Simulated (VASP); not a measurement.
Set up this calculation in VASP 6.6.1, as the native input.

```
Task                   : single point
Functional             : PBE
Potentials or basis    : VASP PAW PBE potentials, release 64 (Ti_sv, Co)
Cutoff                 : 600 eV
k mesh                 : 6 × 6 × 4
Occupations            : gaussian, width 0.1 eV
Spin                   : collinear spin, ferromagnetic start
Starting moments       : [0.0, 3.0, 3.0, 3.0] μB
Dipole correction      : no
Further INCAR settings : ALGO = Normal; EDIFF = 1e-06; NBANDS = 32
```

The structure of TiCo3 lies in POSCAR:

```
TiCo3
1.0
    3.0202119284      0.0000000000      0.0000000000
    0.0000000000      3.0202119284      0.0000000000
    0.0000000000      0.0000000000      5.2993826813
Ti Co
1 3
Direct
    0.0000000000      0.0000000000      0.5000000000
    0.5000000000      0.5000000000      0.7637314577
    0.5000000000      0.5000000000      0.2362685423
    0.0000000000      0.0000000000      0.0000000000
```

The cell was generated, and may not be a known phase.

One way to write it, as run:

INCAR

```
PREC     = Accurate       # precision mode
ENCUT    = 600            # plane-wave cutoff, eV
EDIFF    = 1E-6           # SCF threshold, eV
ISMEAR   = 0              # smearing method
SIGMA    = 0.1            # smearing width, eV
LREAL    = F              # projectors in reciprocal space
LASPH    = T              # aspherical terms in the spheres
NELM     = 200            # most SCF steps
ALGO     = Normal         # electronic algorithm
ISIF     = 2              # what is computed and relaxed
LWAVE    = F              # write WAVECAR
LCHARG   = F              # write CHGCAR
ISPIN    = 2              # spin polarisation
MAGMOM   = 0 3 3 3        # initial moments
LORBIT   = 11             # projections on sites
LMAXMIX  = 4              # l up to which the mixer works
GGA      = PE             # functional
NBANDS   = 32             # bands
GGA_COMPAT= F
```

KPOINTS

```
regular mesh
0
Gamma
  6 6 4
```

Potentials or basis: VASP PAW PBE potentials, release 64 (Ti_sv, Co).

Command:

```console
$ cat potpaw_PBE.64/Ti_sv/POTCAR potpaw_PBE.64/Co/POTCAR > POTCAR
$ mpirun -np 1 vasp_std > vasp.out
```

Results of the run:

```json
{
 "Pressure": "-0.6 GPa",
 "Net moment": "3.42 μB per cell",
 "Site moments": "Ti -0.38; Co +1.14, +1.68 (each value once) μB",
 "Valence electrons inside the program's atomic spheres": "Ti 10.34; Co 8.28, 8.19 (each value once)"
}
```

Wall time 2.6 min on 1 thread of Oxide Virtual Turin-like Processor, on a shared host, peak memory 0.2 GiB.
